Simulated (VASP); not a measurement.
# ScAl3N4 (Cmc2_1) in VASP: relaxation of cell and atoms with PBEsol

Aim: the relaxation of cell and atoms of ScAl3N4 with PBEsol.

Program: VASP 6.6.1. These are calculated values, not measurements. Logs are shortened: lines on timing, memory, paths and dates and some standing lists are left out, and cuts for length are marked.

## (1) The cell of the first run

Symmetry: Cmc2_1, No. 36, orthorhombic system. Conventional cell: a = 6.472 Å, b = 11.149 Å, c = 5.005 Å, α = 90.00°, β = 90.00°, γ = 90.00°. Within 2.7 Å of Sc (site symmetry m) lie 4 N at 2.04 to 2.12 Å. Al (site symmetry 1) has 4 N at 1.89 to 1.95 Å within 2.5 Å. Al (site symmetry m) has 4 N at 1.89 to 1.95 Å within 2.5 Å. Within 2.5 Å of N (site symmetry m) lie 2 Al at 1.90 Å and 2 Sc at 2.04 to 2.12 Å. N (site symmetry 1) has 3 Al at 1.89 Å and 1 Sc at 2.05 Å within 2.5 Å. Within 2.6 Å of N (site symmetry m) lie 4 Al at 1.92 to 1.95 Å.

## (2) Relaxation of cell and atoms, PBEsol

The input, INCAR:

```
SYSTEM = ScAl3N4
ALGO = Normal
EDIFF = 1E-6
EDIFFG = -0.005
ENCUT = 600
GGA = PS
IBRION = 2
ISIF = 3
ISMEAR = 0
LASPH = .TRUE.
LCHARG = .FALSE.
LREAL = Auto
LWAVE = .FALSE.
NELM = 100
NSW = 100
PREC = Accurate
SIGMA = 0.02
```

The input, KPOINTS:

```
k-points
0
G
  6 4 4
  0 0 0
```

The input, POSCAR:

```
ScAl3N4
1.0
    0.0000000000      0.0000000000     -5.0048352437
    3.2358253169      5.6046138533      0.0000000000
    3.2098189083     -5.5895990463      0.0000000000
Sc Al N
2 6 8
Direct
    0.0109425233      0.1612169772      0.3224339544
    0.5109425233      0.3387830228      0.6775660456
    0.0021550489      0.1640333690      0.8348683455
    0.0055989881      0.6652846056      0.3305692113
    0.0021550489      0.6708349765      0.8348683455
    0.5021550489      0.3359666310      0.1651316545
    0.5055989881      0.8347153944      0.6694307887
    0.5021550489      0.8291650235      0.1651316545
    0.5881038103      0.1590842436      0.3181684873
    0.6249534335      0.1548058178      0.8451401643
    0.6211377135      0.6676150013      0.3352300026
    0.6249534335      0.6903343464      0.8451401643
    0.0881038103      0.3409157564      0.6818315127
    0.1249534335      0.3451941822      0.1548598357
    0.1211377135      0.8323849987      0.6647699974
    0.1249534335      0.8096656536      0.1548598357
```

Potentials or basis: VASP PAW PBE potentials, release 64 (Sc_sv, Al, N).

Launch:

```bash
$ cat potpaw_PBE.64/Sc_sv/POTCAR potpaw_PBE.64/Al/POTCAR potpaw_PBE.64/N/POTCAR > POTCAR
$ mpirun -np 1 vasp_std > vasp.out
```

OUTCAR:

```text
SYSTEM = ScAl3N4
   EDIFF = 1E-6
   EDIFFG = -0.005
   ENCUT = 600
   GGA = PS
   IBRION = 2
   ISIF = 3
   ISMEAR = 0
   LASPH = .TRUE.
   LREAL = Auto
   NELM = 100
   NSW = 100
   PREC = Accurate

 ion  position               nearest neighbor table
   1  0.011  0.161  0.322-  13 2.04  16 2.05  14 2.05   9 2.12   8 3.08   6 3.08   5 3.15   3 3.15
                             8 3.15   6 3.15   2 3.19   2 3.19   4 3.24   4 3.24   5 3.29   3 3.29
   2  0.511  0.339  0.678-   9 2.04  12 2.05  10 2.05  13 2.12   5 3.08   3 3.08   8 3.15   6 3.15
                             5 3.15   3 3.15   1 3.19   1 3.19   7 3.24   7 3.24   8 3.29   6 3.29
   3  0.002  0.164  0.835-  10 1.89  14 1.89  13 1.90  15 1.95   2 3.08   7 3.09   6 3.11   6 3.11
                             7 3.12   1 3.15   2 3.15   5 3.19   4 3.21   4 3.23   5 3.28   1 3.29
   4  0.006  0.665  0.331-  14 1.89  16 1.89  11 1.92  15 1.95   6 3.09   8 3.09   6 3.12   8 3.12
                             7 3.14   7 3.14   3 3.21   5 3.21   5 3.23   3 3.23   1 3.24   1 3.24
   5  0.002  0.671  0.835-  12 1.89  16 1.89  13 1.90  15 1.95   2 3.08   7 3.09   8 3.11   8 3.11
                             7 3.12   1 3.15   2 3.15   3 3.19   4 3.21   4 3.23   3 3.28   1 3.29
   6  0.502  0.336  0.165-  14 1.89  10 1.89   9 1.90  11 1.95   1 3.08   4 3.09   3 3.11   3 3.11
                             4 3.12   2 3.15   1 3.15   8 3.19   7 3.21   7 3.23   8 3.28   2 3.29
   7  0.506  0.835  0.669-  10 1.89  12 1.89  15 1.92  11 1.95   3 3.09   5 3.09   3 3.12   5 3.12
                             4 3.14   4 3.14   6 3.21   8 3.21   8 3.23   6 3.23   2 3.24   2 3.24
   8  0.502  0.829  0.165-  16 1.89  12 1.89   9 1.90  11 1.95   1 3.08   4 3.09   5 3.11   5 3.11
                             4 3.12   2 3.15   1 3.15   6 3.19   7 3.21   7 3.23   6 3.28   2 3.29
   9  0.588  0.159  0.318-   8 1.90   6 1.90   2 2.04   1 2.12
  10  0.625  0.155  0.845-   7 1.89   3 1.89   6 1.89   2 2.05
  11  0.621  0.668  0.335-   4 1.92   6 1.95   8 1.95   7 1.95
  12  0.625  0.690  0.845-   7 1.89   5 1.89   8 1.89   2 2.05
  13  0.088  0.341  0.682-   5 1.90   3 1.90   1 2.04   2 2.12
  14  0.125  0.345  0.155-   4 1.89   6 1.89   3 1.89   1 2.05
  15  0.121  0.832  0.665-   7 1.92   3 1.95   5 1.95   4 1.95
  16  0.125  0.810  0.155-   4 1.89   8 1.89   5 1.89   1 2.05

  LATTYP: Found a base centered orthorhombic cell.
 ALAT       =     6.4716506338
 B/A-ratio  =     1.7227704506
 C/A-ratio  =     0.7733475626

  Lattice vectors:

 A1 = (  -3.2098189083,   5.5895990463,   0.0000000000)
 A2 = (   6.4456442252,   0.0150148070,   0.0000000000)
 A3 = (   0.0000000000,   0.0000000000,  -5.0048352437)

Analysis of symmetry for initial positions (statically):
=====================================================================
 Subroutine PRICEL returns:
 Original cell was already a primitive cell.

 Routine SETGRP: Setting up the symmetry group for a
 base centered orthorhombic supercell.

 Subroutine GETGRP returns: Found  4 space group operations
 (whereof  2 operations were pure point group operations)
 out of a pool of  8 trial point group operations.

The static configuration has the point symmetry C_1h.
 The point group associated with its full space group is C_2v.

Analysis of symmetry for dynamics (positions and initial velocities):
=====================================================================
 Subroutine PRICEL returns:
 Original cell was already a primitive cell.

 Routine SETGRP: Setting up the symmetry group for a
 base centered orthorhombic supercell.

 Subroutine GETGRP returns: Found  4 space group operations
 (whereof  2 operations were pure point group operations)
 out of a pool of  8 trial point group operations.

The dynamic configuration has the point symmetry C_1h.
 The point group associated with its full space group is C_2v.

 Subroutine INISYM returns: Found  4 space group operations
 (whereof  2 operations are pure point group operations),
 and found     1 'primitive' translations

----------------------------------------------------------------------------------------

                                     Primitive cell

  volume of cell :     180.5582

  direct lattice vectors                    reciprocal lattice vectors
     0.000000000  0.000000000 -5.004835244     0.000000000  0.000000000 -0.199806777
     3.235825317  5.604613853  0.000000000     0.154936275  0.088971924  0.000000000
     3.209818908 -5.589599046  0.000000000     0.155352465 -0.089692788  0.000000000

  length of vectors
     5.004835244  6.471650634  6.445661713     0.199806777  0.178665197  0.179385575

  position of ions in fractional coordinates (direct lattice)
     0.010942523  0.161216977  0.322433954
[... 85 lines left out ...]
  0.333333  0.500000  0.250000      4.000000
  0.500000  0.500000  0.250000      2.000000
 [... further k-points ...]
   k-points           NKPTS =     28   k-points in BZ     NKDIM =     28   number of bands    NBANDS=     49
   number of dos      NEDOS =    301   number of ions     NIONS =     16
   total plane-waves  NPLWV = 116640
   dimension x,y,z NGX =    40 NGY =   54 NGZ =   54
   dimension x,y,z NGXF=    80 NGYF=  108 NGZF=  108
   ions per type =               2   6   8
   NGX,Y,Z   is equivalent  to a cutoff of  13.29, 13.87, 13.93 a.u.
   NGXF,Y,Z  is equivalent  to a cutoff of  26.57, 27.74, 27.86 a.u.
 SYSTEM =  ScAl3N4
   PREC   = accura    normal or accurate (medium, high low for compatibility)
   ISTART =      0    job   : 0-new  1-cont  2-samecut
   ICHARG =      2    charge: 1-file 2-atom 10-const
   ISPIN  =      1    spin polarized calculation?
   LNONCOLLINEAR =      F non collinear calculations
   LSORBIT =      F    spin-orbit coupling
   LASPH  =      T    aspherical Exc in radial PAW
   ENCUT  =  600.0 eV  44.10 Ry    6.64 a.u.  10.00 12.93 12.87*2*pi/ulx,y,z
   NELM   =    100;   NELMIN=  2; NELMDL= -5     # of ELM steps
   EDIFF  = 0.1E-05   stopping-criterion for ELM
   LREAL  =      T    real-space projection
   EDIFFG = -.5E-02   stopping-criterion for IOM
   NSW    =    100    number of steps for IOM
   IBRION =      2    ionic relax: 0-MD 1-quasi-New 2-CG
   NFREE  =      1    steps in history (QN), initial steepest desc. (CG)
   ISIF   =      3    stress and relaxation
   ISYM   =      2    0-nonsym 1-usesym 2-fastsym
   POTIM  = 0.5000    time-step for ionic-motion
   TEBEG  =    0.0;   TEEND  =   0.0 temperature during run
   PSTRESS=    0.0 pullay stress
   NELECT =      80.0000    total number of electrons
   NUPDOWN=      -1.0000    fix difference up-down
   EMIN   =  10.00;   EMAX   =-10.00  energy-range for DOS
   EFERMI =   0.00;   METHOD = LEGACY
   ISMEAR =     0;   SIGMA  =   0.02  broadening in eV -4-tet -1-fermi 0-gaus
   EFERMI_NEDOS =   21; number of points for ismear=-14 and -15
   IALGO  =     38    algorithm
   IMIX   =      4    mixing-type and parameters
     AMIX     =   0.40;   BMIX     =  1.00
     AMIX_MAG =   1.60;   BMIX_MAG =  1.00
  volume/ion in A,a.u.               =      11.28        76.15
  Fermi-wavevector in a.u.,A,eV,Ry     =   1.248051  2.358475 21.192865  1.557632
  Thomas-Fermi vector in A             =   2.382155
   LORBIT       =      0    0 simple, 1 ext, 2 COOP (PROOUT), +10 PAW based schemes
   GGA     = PS    functional components
   LHFCALC =     F    Hartree Fock is set to
   AEXX    =    0.0000 exact exchange contribution
   IVDW    =     0    specifies the selected vdW correction
   LEPSILON=     F    determine dielectric tensor
   LRPA    =     F    only Hartree local field effects (RPA)
 conjugate gradient relaxation of ions
 non-spin polarized calculation
 Gauss-broadening in eV      SIGMA  =   0.02
  energy-cutoff  :      600.00
  volume of cell :      180.56
 maximum number of plane-waves:      6048
 NGX is ok and might be reduce to    40

--------------------------------------- Ionic step        1  -------------------------------------------

 number of electron      80.0000010 magnetization

 Free energy of the ion-electron system (eV)
  ---------------------------------------------------
  ext. energy  EPLUGINS =         0.00000000
  ---------------------------------------------------
  free energy    TOTEN  =      -130.47869233 eV

  energy without entropy =     -130.47869233  energy(sigma->0) =     -130.47869233

------------------------ aborting loop because EDIFF is reached ----------------------------------------

  FORCE on cell =-STRESS in cart. coord.  units (eV):
  Direction    XX          YY          ZZ          XY          YZ          ZX
  --------------------------------------------------------------------------------------
  -------------------------------------------------------------------------------------
  Total        0.0064272      0.0640572     -0.1064376      0.0499090      0.0000000     -0.0000000
  in kB        0.0570319      0.5684092     -0.9444701      0.4428657      0.0000000     -0.0000000
  external PRESSURE =      -0.1063430 kB  Pullay stress =       0.0000000 kB
[... 131 lines left out ...]
  FREE ENERGIE OF THE ION-ELECTRON SYSTEM (eV)
  ---------------------------------------------------
  free  energy   TOTEN  =      -130.4793208279 eV

  energy  without entropy=     -130.4793208279  energy(sigma->0) =     -130.47932083

[... ionic steps 4 to 8 ...]

--------------------------------------- Ionic step        9  -------------------------------------------

 number of electron      80.0000009 magnetization

------------------------ aborting loop because EDIFF is reached ----------------------------------------
[... 95 lines left out ...]
--------------------------------------- Ionic step       11  -------------------------------------------

 number of electron      80.0000009 magnetization

 Free energy of the ion-electron system (eV)
  ---------------------------------------------------
  ext. energy  EPLUGINS =         0.00000000
  ---------------------------------------------------
  free energy    TOTEN  =      -130.47953186 eV

  energy without entropy =     -130.47953186  energy(sigma->0) =     -130.47953186

 E-fermi :   5.2857     XC(G=0): -11.0492

 val. band max:        5.0355299535   @ k =   0.0000   0.0000   0.0000
 cond. band min:       8.6294490886   @ k =   0.0000   0.2500   0.2500
 fundamental gap:      3.5939191351
 Fermi energy:         5.2857058067

 k-point     1 :       0.0000    0.0000    0.0000
  band No.  band energies     occupation
      1     -41.5551      2.00000
      2     -41.5216      2.00000
      3     -20.5224      2.00000
      4     -20.4943      2.00000
      5     -20.4554      2.00000
      6     -20.4218      2.00000
[... 1237 lines left out ...]
     48      10.8081      0.00000
     49      11.2330      0.00000

 [... further k-points ...]

------------------------ aborting loop because EDIFF is reached ----------------------------------------

  FORCE on cell =-STRESS in cart. coord.  units (eV):
  Direction    XX          YY          ZZ          XY          YZ          ZX
  --------------------------------------------------------------------------------------
  -------------------------------------------------------------------------------------
  Total        0.0373665      0.0387380     -0.0141599      0.0011877      0.0000000      0.0000000
  in kB        0.3317483      0.3439247     -0.1257146      0.0105451      0.0000000      0.0000000
  external PRESSURE =       0.1833195 kB  Pullay stress =       0.0000000 kB
[... 31 lines left out ...]
  FREE ENERGIE OF THE ION-ELECTRON SYSTEM (eV)
  ---------------------------------------------------
  free  energy   TOTEN  =      -130.4795318612 eV

  energy  without entropy=     -130.4795318612  energy(sigma->0) =     -130.47953186

 reached required accuracy - stopping structural energy minimisation
```

It took 81 min on 1 thread of Intel Xeon 8259CL, shared host; peak memory 0.48 GiB.

What came out:

```yaml
Free_energy: -130.4795 eV
Relaxed_volume: 11.28 Å³/atom
Relaxed_cell: a = 4.998 Å, b = 6.477 Å, c = 6.447 Å, α = 120.15°, β = 90.00°, γ = 90.00°
Space_group_after_relaxing_to_0.1_Å: Cmc2_1 (No. 36)
Energy_gained_by_relaxing: 0.1 meV/atom
Ionic_steps: 11
Pressure_after_relaxing: 0.0 GPa
Largest_force_after_relaxing: 0.005 eV/Å
Band_gap_on_the_k_mesh: 3.59 eV (least direct gap 3.66 eV)
```

Forces in eV/Å, atoms in the order of the input:
```
Sc  -0.003  0.001  0.000
Sc   0.003 -0.001  0.000
Al   0.001 -0.002  0.000
Al   0.003 -0.001 -0.001
Al   0.002  0.000  0.000
Al  -0.001  0.002  0.000
Al  -0.003  0.001 -0.001
Al  -0.002  0.000  0.000
N    0.000  0.000 -0.005
N    0.003  0.000  0.001
N   -0.001  0.001  0.002
N    0.001 -0.003  0.001
N    0.000  0.000 -0.005
N   -0.003  0.000  0.001
N    0.001 -0.001  0.002
N   -0.001  0.003  0.001
```

The path:
| step | energy change (eV) | largest force (eV/Å) | pressure (GPa) | volume (Å³) |
| --- | --- | --- | --- | --- |
| 1 | 0.0000 | 0.0711 | -0.01 | 180.56 |
| 2 | -0.0006 | 0.0253 | -0.03 | 180.54 |
| 3 | -0.0006 | 0.0242 | -0.03 | 180.54 |
| 4 | -0.0008 | 0.0129 | 0.02 | 180.48 |
| 5 | -0.0008 | 0.0165 | 0.03 | 180.46 |
| 6 | -0.0008 | 0.0076 | -0.02 | 180.49 |
| 7 | -0.0008 | 0.0069 | -0.02 | 180.50 |
| 8 | -0.0008 | 0.0097 | -0.04 | 180.51 |
| 9 | -0.0008 | 0.0073 | -0.03 | 180.50 |
| 10 | -0.0008 | 0.0069 | -0.02 | 180.50 |
| 11 | -0.0008 | 0.0050 | 0.02 | 180.46 |

Final structure:
```
Sc Al N
1.0
     0.00000    0.00000   -4.99819
     3.23831    5.60892    0.00000
     3.20870   -5.59182    0.00000
Sc Al N
2 6 8
Direct
  0.01147 0.16118 0.32235
  0.51147 0.33882 0.67765
  0.00246 0.16387 0.83493
  0.00577 0.66524 0.33048
  0.00246 0.67106 0.83493
  0.50246 0.33613 0.16507
  0.50577 0.83476 0.66952
  0.50246 0.82894 0.16507
  0.58717 0.15880 0.31761
  0.62485 0.15445 0.84526
  0.62098 0.66761 0.33522
  0.62485 0.69081 0.84526
  0.08717 0.34120 0.68239
  0.12485 0.34555 0.15474
  0.12098 0.83239 0.66478
  0.12485 0.80919 0.15474
```

Caveat: the PAW data sets were made with another functional, which shifts forces and pressure a little. A k mesh can miss the band edges.
